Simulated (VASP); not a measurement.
Set up this calculation in VASP 6.6.1, as the native input.

* Task: single point
* Functional: PBEsol
* Potentials or basis: VASP PAW PBE potentials, release 64 (Ni)
* Cutoff: 520 eV
* k mesh: 18 × 18 × 18
* Occupations: fermi-dirac, width 0.1 eV
* Spin: no spin polarisation
* Dipole correction: no
* Further INCAR settings: ALGO = Normal; EDIFF = 1e-07; NBANDS = 11

The structure of Ni lies in POSCAR:

```
Ni
1.0
   -1.4114192293      1.4114192293      1.4114192293
    1.4114192293     -1.4114192293      1.4114192293
    1.4114192293      1.4114192293     -1.4114192293
Ni
1
Direct
    0.0000000000      0.0000000000      0.0000000000
```

This cell differs from its parent crystal: volume scaled by 1.08.

The input as run:

INCAR

```
PREC = Accurate ; ENCUT = 520
EDIFF = 1E-7 ; ISMEAR = -1
SIGMA = 0.1 ; LREAL = F
LASPH = T ; NELM = 60
ALGO = Normal ; ISIF = 2
LWAVE = F ; LCHARG = F
GGA = PS ; NBANDS = 11
```

KPOINTS

```
regular mesh
0
Gamma
  18 18 18
```

Potentials or basis: VASP PAW PBE potentials, release 64 (Ni).

Launch:

```bash
$ cat potpaw_PBE.64/Ni/POTCAR > POTCAR
$ mpirun -np 1 vasp_std > vasp.out
```

It gave:

```yaml
Pressure: -14.3 GPa
Band_gap_on_the_k_mesh: zero (band 5 reaches 8.89 eV, above the bottom of band 6 at 7.95 eV)
```

Caveat: the PAW data sets were made with another functional, which shifts forces and pressure a little; the run has no spin polarisation.

It took 8.1 s on 1 thread of Intel(R) Xeon(R) 6975P-C (Granite Rapids), on a shared host, peak memory 0.13 GiB.
